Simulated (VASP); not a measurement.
# Te2Mo (P4_2/mnm) in VASP: a series of runs

The runs below take Te2Mo through single point, with PBE, r2SCAN.

All numbers are computed with VASP 6.6.1; they aren't measurements. Logs are shortened: lines on timing, memory, paths and dates and some standing lists are left out, and cuts for length are marked.

### Step 1. The cell of the first run

It takes space group P4_2/mnm (No. 136, tetragonal). The conventional cell has a = 6.642 Å, b = 6.642 Å, c = 3.627 Å, α = 90.00°, β = 90.00°, γ = 90.00°. Within 3.7 Å of Mo (site symmetry mmm) lie 6 Te at 2.69 to 2.71 Å and 2 Mo at 3.63 Å. Within 4.1 Å of Te (site symmetry m2m) lie 3 Mo at 2.69 to 2.71 Å and 11 Te at 3.63 to 4.01 Å.

### Step 2. Single point, PBE

File INCAR:

```
SYSTEM = Te2Mo
PREC = Accurate
ENCUT = 520
EDIFF = 1E-6
ISMEAR = -1
SIGMA = 0.02
LREAL = .FALSE.
LASPH = .TRUE.
NELM = 100
ALGO = Normal
ISIF = 2
LWAVE = .FALSE.
LCHARG = .TRUE.
GGA = PE
LELF = .TRUE.
LVHAR = .TRUE.
NBANDS = 35
```

File KPOINTS:

```
Automatic mesh
0
G
  4 4 6
  0 0 0
```

File POSCAR:

```
Te2Mo
1.0
    6.6419834218      0.0000000000      0.0000000000
    0.0000000000      6.6419834218      0.0000000000
    0.0000000000      0.0000000000      3.6274815994
Mo Te
2 4
Direct
    0.0000000000      0.0000000000      0.0000000000
    0.5000000000      0.5000000000      0.5000000000
    0.2863161999      0.2863161999      0.0000000000
    0.2136838001      0.7863161999      0.5000000000
    0.7863161999      0.2136838001      0.5000000000
    0.7136838001      0.7136838001      0.0000000000
```

Potentials or basis: VASP PAW PBE potentials, release 64 (Mo_sv, Te).

The run is started by

```sh
$ cat potpaw_PBE.64/Mo_sv/POTCAR potpaw_PBE.64/Te/POTCAR > POTCAR
$ mpirun -np 1 vasp_std > vasp.out
```

OUTCAR:

```text
SYSTEM = Te2Mo
   PREC = Accurate
   ENCUT = 520
   EDIFF = 1E-6
   ISMEAR = -1
   LREAL = .FALSE.
   LASPH = .TRUE.
   NELM = 100
   ISIF = 2
   GGA = PE

 ion  position               nearest neighbor table
   1  0.000  0.000  0.000-   3 2.69   6 2.69   5 2.71   4 2.71   4 2.71   5 2.71
   2  0.500  0.500  0.500-   4 2.69   5 2.69   3 2.71   6 2.71   3 2.71   6 2.71
   3  0.286  0.286  0.000-   1 2.69   2 2.71   2 2.71
   4  0.214  0.786  0.500-   2 2.69   1 2.71   1 2.71
   5  0.786  0.214  0.500-   2 2.69   1 2.71   1 2.71
   6  0.714  0.714  0.000-   1 2.69   2 2.71   2 2.71

  LATTYP: Found a simple tetragonal cell.
 ALAT       =     6.6419834218
 C/A-ratio  =     0.5461443321

  Lattice vectors:

 A1 = (   6.6419834218,   0.0000000000,   0.0000000000)
 A2 = (   0.0000000000,   6.6419834218,   0.0000000000)
 A3 = (   0.0000000000,   0.0000000000,   3.6274815994)

Analysis of symmetry for initial positions (statically):
=====================================================================
 Subroutine PRICEL returns:
 Original cell was already a primitive cell.

 Routine SETGRP: Setting up the symmetry group for a
 simple tetragonal supercell.

 Subroutine GETGRP returns: Found 16 space group operations
 (whereof  8 operations were pure point group operations)
 out of a pool of 16 trial point group operations.

The static configuration has the point symmetry D_2h.
 The point group associated with its full space group is D_4h.

Analysis of symmetry for dynamics (positions and initial velocities):
=====================================================================
 Subroutine PRICEL returns:
 Original cell was already a primitive cell.

 Routine SETGRP: Setting up the symmetry group for a
 simple tetragonal supercell.

 Subroutine GETGRP returns: Found 16 space group operations
 (whereof  8 operations were pure point group operations)
 out of a pool of 16 trial point group operations.

The dynamic configuration has the point symmetry D_2h.
 The point group associated with its full space group is D_4h.

 Subroutine INISYM returns: Found 16 space group operations
 (whereof  8 operations are pure point group operations),
 and found     1 'primitive' translations

----------------------------------------------------------------------------------------

[... 98 lines left out ...]
   NELM   =    100;   NELMIN=  2; NELMDL= -5     # of ELM steps
   EDIFF  = 0.1E-05   stopping-criterion for ELM
   LREAL  =      F    real-space projection
   EDIFFG = 0.1E-04   stopping-criterion for IOM
   NSW    =      0    number of steps for IOM
   IBRION =     -1    ionic relax: 0-MD 1-quasi-New 2-CG
   NFREE  =      0    steps in history (QN), initial steepest desc. (CG)
   ISIF   =      2    stress and relaxation
   ISYM   =      2    0-nonsym 1-usesym 2-fastsym
   POTIM  = 0.5000    time-step for ionic-motion
   TEBEG  =    0.0;   TEEND  =   0.0 temperature during run
   PSTRESS=    0.0 pullay stress
   NELECT =      52.0000    total number of electrons
   NUPDOWN=      -1.0000    fix difference up-down
   EMIN   =  10.00;   EMAX   =-10.00  energy-range for DOS
   EFERMI =   0.00;   METHOD = LEGACY
   ISMEAR =    -1;   SIGMA  =   0.02  broadening in eV -4-tet -1-fermi 0-gaus
   EFERMI_NEDOS =   21; number of points for ismear=-14 and -15
   IALGO  =     38    algorithm
   IMIX   =      4    mixing-type and parameters
     AMIX     =   0.40;   BMIX     =  1.00
     AMIX_MAG =   1.60;   BMIX_MAG =  1.00
  volume/ion in A,a.u.               =      26.67       179.99
  Fermi-wavevector in a.u.,A,eV,Ry     =   1.125492  2.126871 17.234933  1.266732
  Thomas-Fermi vector in A             =   2.262169
   LORBIT       =      0    0 simple, 1 ext, 2 COOP (PROOUT), +10 PAW based schemes
   GGA     = PE    functional components
   LHFCALC =     F    Hartree Fock is set to
   AEXX    =    0.0000 exact exchange contribution
   IVDW    =     0    specifies the selected vdW correction
   LEPSILON=     F    determine dielectric tensor
   LRPA    =     F    only Hartree local field effects (RPA)
 non-spin polarized calculation
  energy-cutoff  :      520.00
  volume of cell :      160.03
 maximum number of plane-waves:      4333
 NGX is ok and might be reduce to    50

 number of electron      52.0000003 magnetization

 Free energy of the ion-electron system (eV)
  ---------------------------------------------------
  ext. energy  EPLUGINS =         0.00000000
  ---------------------------------------------------
  free energy    TOTEN  =       -33.84713039 eV

  energy without entropy =      -33.83700007  energy(sigma->0) =      -33.84206523

 E-fermi :   7.7194     XC(G=0): -10.1075

 val. band max:        7.7106318334   @ k =   0.2500   0.2500   0.5000
 cond. band min:       7.7254131415   @ k =   0.5000   0.5000   0.5000
 fundamental gap:      0.0147813080
 Fermi energy:         7.7193809628

 k-point     1 :       0.0000    0.0000    0.0000
  band No.  band energies     occupation
      1     -53.5609      2.00000
      2     -53.5608      2.00000
      3     -27.7416      2.00000
      4     -27.7416      2.00000
      5     -27.6677      2.00000
      6     -27.6677      2.00000
[... 901 lines left out ...]
     34      10.9430      0.00000
     35      11.1700      0.00000

------------------------ aborting loop because EDIFF is reached ----------------------------------------

  FORCE on cell =-STRESS in cart. coord.  units (eV):
  Direction    XX          YY          ZZ          XY          YZ          ZX
  --------------------------------------------------------------------------------------
  -------------------------------------------------------------------------------------
  Total        0.9035755      0.9035755      0.4806383     -0.0000000      0.0000000      0.0000000
  in kB        9.0463678      9.0463678      4.8120279     -0.0000000      0.0000000      0.0000000
  external PRESSURE =       7.6349212 kB  Pullay stress =       0.0000000 kB

 VOLUME and BASIS-vectors are now :
 -----------------------------------------------------------------------------
  energy-cutoff  :      520.00
  volume of cell :      160.03
      direct lattice vectors                 reciprocal lattice vectors
     6.641983422  0.000000000  0.000000000     0.150557437  0.000000000  0.000000000
     0.000000000  6.641983422  0.000000000     0.000000000  0.150557437  0.000000000
     0.000000000  0.000000000  3.627481599     0.000000000  0.000000000  0.275673349

 POSITION                                       TOTAL-FORCE (eV/Angst)
 -----------------------------------------------------------------------------------
      0.00000      0.00000      0.00000         0.000000     -0.000000      0.000000
      3.32099      3.32099      1.81374         0.000000     -0.000000      0.000000
      1.90171      1.90171      0.00000        -0.015059     -0.015059      0.000000
      1.41928      5.22270      1.81374         0.015059     -0.015059      0.000000
      5.22270      1.41928      1.81374        -0.015059      0.015059      0.000000
      4.74028      4.74028      0.00000         0.015059      0.015059     -0.000000
 -----------------------------------------------------------------------------------
    total drift:                                0.000000     -0.000000      0.000000

  FREE ENERGIE OF THE ION-ELECTRON SYSTEM (eV)
  ---------------------------------------------------
  free  energy   TOTEN  =       -33.8471303909 eV

  energy  without entropy=      -33.8370000681  energy(sigma->0) =      -33.84206523
```

stdout:

```text
POSCAR found type information on POSCAR MoTe
 POSCAR found :  2 types and       6 ions
 scaLAPACK will be used
 LDA part: xc-table for (Slater+PW92), standard interpolation
 POSCAR, INCAR and KPOINTS ok, starting setup
 FFT: planning ... GRIDC
 FFT: planning ... GRID_SOFT
 FFT: planning ... GRID
 WAVECAR not read
 entering main loop
```

Wall time 2.1 min (1 thread of AMD EPYC 9755, shared host); peak memory 0.27 GiB.

Results:

| Item | Value |
| --- | --- |
| Free energy | -33.8471 eV |
| Pressure | 0.8 GPa |
| Largest force | 0.021 eV/Å |
| Band gap on the k mesh | zero (bands 26 and 27 overlap by 0.67 eV) |

Forces on the atoms (eV/Å):
```
Mo   0.000  0.000  0.000
Mo   0.000  0.000  0.000
Te  -0.015 -0.015  0.000
Te   0.015 -0.015  0.000
Te  -0.015  0.015  0.000
Te   0.015  0.015  0.000
```

Stress tensor (GPa, compression positive):
```
0.90 0.00 0.00
0.00 0.90 0.00
0.00 0.00 0.48
```

Caveat: the structure was generated, so it needn't be the stable form of Te2Mo; spin-orbit coupling is left out, which moves the levels of the heavy elements.

### Step 3. Single point, PBE

File INCAR:

```
  PREC = Accurate
  ENCUT = 520
  EDIFF = 1E-6
  ISMEAR = -1
  SIGMA = 0.001
  LREAL = False
  LASPH = True
  NELM = 100
  ALGO = Normal
  ISIF = 2
  LWAVE = False
  LCHARG = True
  GGA = PE
  LELF = True
  LVHAR = True
  NBANDS = 35
```

File KPOINTS:

```
Automatic mesh
0
Gamma
  4 4 6
```

POSCAR is that of step 2.

Potentials or basis: VASP PAW PBE potentials, release 64 (Mo_sv, Te).

The run is started by

```sh
$ cat potpaw_PBE.64/Mo_sv/POTCAR potpaw_PBE.64/Te/POTCAR > POTCAR
$ mpirun -np 1 vasp_std > vasp.out
```

OUTCAR:

```text
PREC = Accurate
   ENCUT = 520
   EDIFF = 1E-6
   ISMEAR = -1
   LREAL = False
   LASPH = True
   NELM = 100
   ISIF = 2
   GGA = PE

 ion  position               nearest neighbor table
   1  0.000  0.000  0.000-   3 2.69   6 2.69   5 2.71   4 2.71   4 2.71   5 2.71
   2  0.500  0.500  0.500-   4 2.69   5 2.69   3 2.71   6 2.71   3 2.71   6 2.71
   3  0.286  0.286  0.000-   1 2.69   2 2.71   2 2.71
   4  0.214  0.786  0.500-   2 2.69   1 2.71   1 2.71
   5  0.786  0.214  0.500-   2 2.69   1 2.71   1 2.71
   6  0.714  0.714  0.000-   1 2.69   2 2.71   2 2.71

  LATTYP: Found a simple tetragonal cell.
[... 1116 lines left out ...]
  -------------------------------------------------------------------------------------
  Total        0.8671061      0.8671061      0.3830569      0.0000000      0.0000000      0.0000000
  in kB        8.6812454      8.6812454      3.8350676      0.0000000      0.0000000      0.0000000
  external PRESSURE =       7.0658528 kB  Pullay stress =       0.0000000 kB

 VOLUME and BASIS-vectors are now :
 -----------------------------------------------------------------------------
  energy-cutoff  :      520.00
  volume of cell :      160.03
      direct lattice vectors                 reciprocal lattice vectors
     6.641983422  0.000000000  0.000000000     0.150557437  0.000000000  0.000000000
     0.000000000  6.641983422  0.000000000     0.000000000  0.150557437  0.000000000
     0.000000000  0.000000000  3.627481599     0.000000000  0.000000000  0.275673349

 POSITION                                       TOTAL-FORCE (eV/Angst)
 -----------------------------------------------------------------------------------
      0.00000      0.00000      0.00000        -0.000000     -0.000000      0.000000
      3.32099      3.32099      1.81374        -0.000000     -0.000000      0.000000
      1.90171      1.90171      0.00000         0.008604      0.008604      0.000000
      1.41928      5.22270      1.81374        -0.008604      0.008604      0.000000
      5.22270      1.41928      1.81374         0.008604     -0.008604     -0.000000
      4.74028      4.74028      0.00000        -0.008604     -0.008604     -0.000000
 -----------------------------------------------------------------------------------
    total drift:                                0.000000     -0.000000      0.000000

  FREE ENERGIE OF THE ION-ELECTRON SYSTEM (eV)
  ---------------------------------------------------
  free  energy   TOTEN  =       -33.8407193965 eV

  energy  without entropy=      -33.8405926710  energy(sigma->0) =      -33.84065603
```

OSZICAR:

```text
N       E                     dE             d eps       ncg     rms          rms(c)
DAV:   1     0.370716536238E+03    0.37072E+03   -0.25421E+04  1952   0.132E+03
DAV:   2    -0.125388046329E+02   -0.38326E+03   -0.37150E+03  2048   0.313E+02
DAV:   3    -0.343795443291E+02   -0.21841E+02   -0.21195E+02  2076   0.621E+01
DAV:   4    -0.349322115122E+02   -0.55267E+00   -0.54955E+00  1982   0.968E+00
DAV:   5    -0.349474048117E+02   -0.15193E-01   -0.15191E-01  2133   0.165E+00    0.183E+01
DAV:   6    -0.348045120454E+02    0.14289E+00   -0.94104E+00  1763   0.150E+01    0.837E+00
DAV:   7    -0.340847177569E+02    0.71979E+00   -0.51752E+00  1751   0.109E+01    0.680E+00
DAV:   8    -0.338475740444E+02    0.23714E+00   -0.60425E-01  1755   0.421E+00    0.162E+00
DAV:   9    -0.338409974215E+02    0.65766E-02   -0.92966E-02  1890   0.134E+00    0.620E-01
DAV:  10    -0.338410505072E+02   -0.53086E-04   -0.69718E-03  1788   0.487E-01    0.300E-01
DAV:  11    -0.338409785048E+02    0.72002E-04   -0.15984E-03  1864   0.201E-01    0.167E-01
DAV:  12    -0.338407476965E+02    0.23081E-03   -0.48571E-04  1792   0.125E-01    0.647E-02
DAV:  13    -0.338407228284E+02    0.24868E-04   -0.70968E-05  1847   0.414E-02    0.388E-02
DAV:  14    -0.338407274909E+02   -0.46625E-05   -0.27200E-05  1811   0.257E-02    0.329E-02
DAV:  15    -0.338407198705E+02    0.76203E-05   -0.70640E-06  1595   0.114E-02    0.578E-03
DAV:  16    -0.338407193965E+02    0.47400E-06   -0.48254E-07   900   0.337E-03
   1 F= -.33840719E+02 E0= -.33840656E+02  d E =-.126726E-03
```

Wall time 2.1 min (1 thread of AMD EPYC 9755, shared host); peak memory 0.27 GiB.

Results:

- Free energy: -33.8407 eV
- Pressure: 0.7 GPa
- Largest force: 0.012 eV/Å
- Band gap on the k mesh: zero (bands 26 and 27 overlap by 0.67 eV)

Forces in eV/Å, atoms in the order of the input:
```
Mo   0.000  0.000  0.000
Mo   0.000  0.000  0.000
Te   0.009  0.009  0.000
Te  -0.009  0.009  0.000
Te   0.009 -0.009  0.000
Te  -0.009 -0.009  0.000
```

Stress tensor (GPa, compression positive):
```
0.87 0.00 0.00
0.00 0.87 0.00
0.00 0.00 0.38
```

Levels at points of the mesh, in eV from the Fermi level:
| k point | band 24 | band 25 | band 26 | band 27 | band 28 | band 29 |
| --- | --- | --- | --- | --- | --- | --- |
| (0.00, 0.00, 0.00) | -0.61 | -0.61 | -0.07 | -0.07 | 0.85 | 0.89 |
| (0.50, 0.00, 0.00) | -1.32 | -0.48 | -0.48 | 0.43 | 0.43 | 0.80 |
| (0.50, 0.50, 0.00) | -1.82 | -0.61 | -0.61 | -0.16 | -0.16 | 1.32 |
| (0.00, 0.00, 0.50) | -2.40 | 0.05 | 0.05 | 0.66 | 0.66 | 0.83 |
| (0.50, 0.00, 0.50) | -1.46 | -1.26 | -1.26 | 0.54 | 0.54 | 1.02 |
| (0.50, 0.50, 0.50) | -1.36 | -0.05 | -0.05 | 0.00 | 0.00 | 0.58 |

Caveat: the structure was generated, so it needn't be the stable form of Te2Mo; spin-orbit coupling is left out, which moves the levels of the heavy elements.

### Step 4. Single point, PBE

File INCAR:

```
SYSTEM = Te2Mo
PREC     = Accurate       ! precision mode
ENCUT    = 520            ! plane-wave cutoff, eV
EDIFF    = 1E-6           ! SCF threshold, eV
ISMEAR   = -1             ! smearing method
SIGMA    = 0.02           ! smearing width, eV
LREAL    = .False.        ! projectors in reciprocal space
LASPH    = .True.         ! aspherical terms in the spheres
NELM     = 80             ! most SCF steps
ALGO     = Normal         ! electronic algorithm
ISIF     = 2              ! what is computed and relaxed
LWAVE    = .False.        ! write WAVECAR
LCHARG   = .False.        ! write CHGCAR
GGA      = PE             ! functional
NBANDS   = 35             ! bands
```

File KPOINTS:

```
Automatic mesh
0
Gamma
  4 4 6
  0 0 0.5
```

POSCAR is that of step 3.

The run is started by

```sh
$ cat potpaw_PBE.64/Mo_sv/POTCAR potpaw_PBE.64/Te/POTCAR > POTCAR
$ mpirun -np 1 vasp_std > vasp.out
```

It took 72 s on 1 thread of AMD EPYC 9755, shared host; peak memory 0.25 GiB.

The run converged. Its results:

- Free energy: -33.8439 eV
- Pressure: 0.8 GPa
- Largest force: 0.120 eV/Å
- Band gap on the k mesh: zero (bands 26 and 27 overlap by 0.60 eV)

Forces in eV/Å, atoms in the order of the input:
```
Mo   0.000  0.000  0.000
Mo   0.000  0.000  0.000
Te  -0.085 -0.085  0.000
Te   0.085 -0.085  0.000
Te  -0.085  0.085  0.000
Te   0.085  0.085  0.000
```

Stress tensor (GPa, compression positive):
```
0.85 0.00 0.00
0.00 0.85 0.00
0.00 0.00 0.77
```

Levels at points of the mesh, in eV from the Fermi level:
```csv
k point,band 24,band 25,band 26,band 27,band 28,band 29
"(0.00, 0.00, 0.08)",-0.83,-0.83,0.28,0.28,0.69,0.87
```

Caveat: the structure was generated, so it needn't be the stable form of Te2Mo; spin-orbit coupling is left out, which moves the levels of the heavy elements.

(Continued in part 2 of 2.)

The gap in the log of VASP goes by the Fermi energy; the results here count the filled bands.